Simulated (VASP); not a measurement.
Runs of VASP 6.6.1 on Co. The structure is that of space group Im-3m (No. 229), or close to it. The cells are those of the table. This isn't the form of Co at room conditions, which is hcp.

| cell | gap on the mesh (eV) | pressure (GPa) |
| --- | --- | --- |
| a = 2.502 Å, angles 109.5°, 1 atom | none | -19.2 |
| a = 2.410 Å, angles 109.5°, 1 atom | none | (b) |
| a = 2.343 Å, angles 109.5°, 1 atom | none | 21.4 |
| a = 2.309 Å, angles 109.5°, 1 atom | none | 36.9 |
| a = 2.472 Å, angles 109.5°, 1 atom | none | -14.4 |
| a = 2.441 Å, angles 109.5°, 1 atom | none | (a) |

Alike in all rows: task single point; level revPBE; potentials or basis VASP PAW PBE potentials, release 64 (Co); no spin polarisation; k mesh 18 × 18 × 18; cutoff (eV) 600; smearing fermi-dirac 0.1 eV.

Task: Estimate the missing entries.

Result: (a) -8.3; (b) -0.6.

Caveats: the PAW data sets were made with another functional, which shifts forces and pressure a little; the run has no spin polarisation; the cell stands under tension (at least some runs); the cell stands under pressure (at least some runs).

A gap of «none» marks levels without a gap at the run's occupations.

Cost: 6 timed runs behind this (revPBE single point) took 16 to 26 s of wall time each (median 18 s), on one MPI rank of Intel Xeon 8259CL. Launch command: `mpirun -np 1 vasp_std > vasp.out`. The hosts were shared, so the times are rough.
